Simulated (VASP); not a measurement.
Set up this calculation in VASP 6.6.1, as the native input.

| Quantity | Value |
| --- | --- |
| Task | single point |
| Functional | PBEsol |
| Potentials or basis | VASP PAW PBE potentials, release 64 (B, P) |
| Cutoff | 500 eV |
| k mesh | 9 × 9 × 9 |
| Occupations | gaussian, width 0.01 eV |
| Spin | no spin polarisation |
| Dipole correction | no |
| Further INCAR settings | ALGO = Normal; EDIFF = 1e-06; NBANDS = 11 |

The structure of BP (sol) lies in POSCAR:

```
BP
1.0
   -0.0182084199      2.2645275338      2.2645275338
    2.2645275338     -0.0182084199      2.2645275338
    2.2645275338      2.2645275338     -0.0182084199
B P
1 1
Direct
   -0.0003498356     -0.0003498356     -0.0003498356
    0.2503498356      0.2503498356      0.2503498356
```

One way to write it, as run:

INCAR

```
SYSTEM = BP
PREC     = Accurate       ! precision mode
ENCUT    = 500            ! plane-wave cutoff, eV
EDIFF    = 1E-6           ! SCF threshold, eV
ISMEAR   = 0              ! smearing method
SIGMA    = 0.01           ! smearing width, eV
LREAL    = .FALSE.        ! projectors in reciprocal space
LASPH    = .TRUE.         ! aspherical terms in the spheres
NELM     = 120            ! most SCF steps
ALGO     = Normal         ! electronic algorithm
ISIF     = 2              ! what is computed and relaxed
LWAVE    = .FALSE.        ! write WAVECAR
LCHARG   = .TRUE.         ! write CHGCAR
GGA      = PS             ! functional
LELF     = .TRUE.         ! ELF
LVHAR    = .TRUE.       
NBANDS   = 11             ! bands
GGA_COMPAT= .FALSE.
```

KPOINTS

```
Automatic mesh
0
G
  9 9 9
  0 0 0
```

Potentials or basis: VASP PAW PBE potentials, release 64 (B, P).

The run is started by

```sh
$ cat potpaw_PBE.64/B/POTCAR potpaw_PBE.64/P/POTCAR > POTCAR
$ mpirun -np 1 vasp_std > vasp.out
```

It gave:

```json
{
 "Pressure": "-2.8 GPa",
 "Band gap on the k mesh": "1.08 eV, indirect (least direct gap 3.22 eV)"
}
```

Caveat: the PAW data sets were made with another functional, which shifts forces and pressure a little.

Wall time 11 s on 1 thread of Intel(R) Xeon(R) Platinum 8375C CPU @ 2.90GHz (Ice Lake), with other jobs on the host, peak memory 0.14 GiB.
